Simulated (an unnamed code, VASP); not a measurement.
**SrPd2: VASP beside the unnamed code**

```
Sr Pd
1.0
     0.00000    3.93562    3.93562
     3.93562    0.00000    3.93562
     3.93562    3.93562    0.00000
Sr Pd
2 4
Direct
  0.75000 0.75000 0.75000
  0.50000 0.50000 0.50000
  0.12500 0.62500 0.12500
  0.12500 0.12500 0.62500
  0.62500 0.12500 0.12500
  0.12500 0.12500 0.12500
```

Alike in both runs: task relaxation of cell and atoms; functional r2SCAN; k mesh 8 × 8 × 8; occupations gaussian, width 0.1 eV; no spin polarisation.

```csv
,VASP,unnamed code
version,VASP 6.6.1,unnamed code
potentials or method,"VASP PAW PBE potentials, release 64 (Sr_sv, Pd)","scalar-relativistic, plane waves, PAW"
plane-wave cutoff (eV),550,500
valence electrons in the cell,60,92
```

```csv
,VASP,unnamed code,unnamed code less VASP
"gap on the k mesh at the Fermi level, each at its own relaxed structure (eV)",none,none,-
relaxed volume (Å³/atom),20.32,20.21,-0.109
relaxed length of the cell vector where the two differ most in proportion (Å),5.566,5.556,-0.0100
```

VASP's potentials were made for PBE, not for r2SCAN. A gap of «none» marks a metal or a gap that the smearing closes. VASP's potentials hold 60 valence electrons a cell and the unnamed code's 92, so a difference there can come from the potentials and not from the codes.

Noted on VASP's run: the relaxation stopped at its first step, so nothing moved.

How long it took:

- unnamed code: 87 s of wall time on 1 thread of an Intel Xeon Platinum 8375C (Ice Lake), started by `dft run input.yaml --threads 1 --pin off --max-ram 2560MiB --backend cpu --events-out ev --progress --plain --runs-dir out`.

Each time is that of a single run on a host shared with other jobs, which can slow it. The unnamed code's time covers its whole relaxation, of 4 steps. The unnamed code was a development build. These times show the scale of the cost.
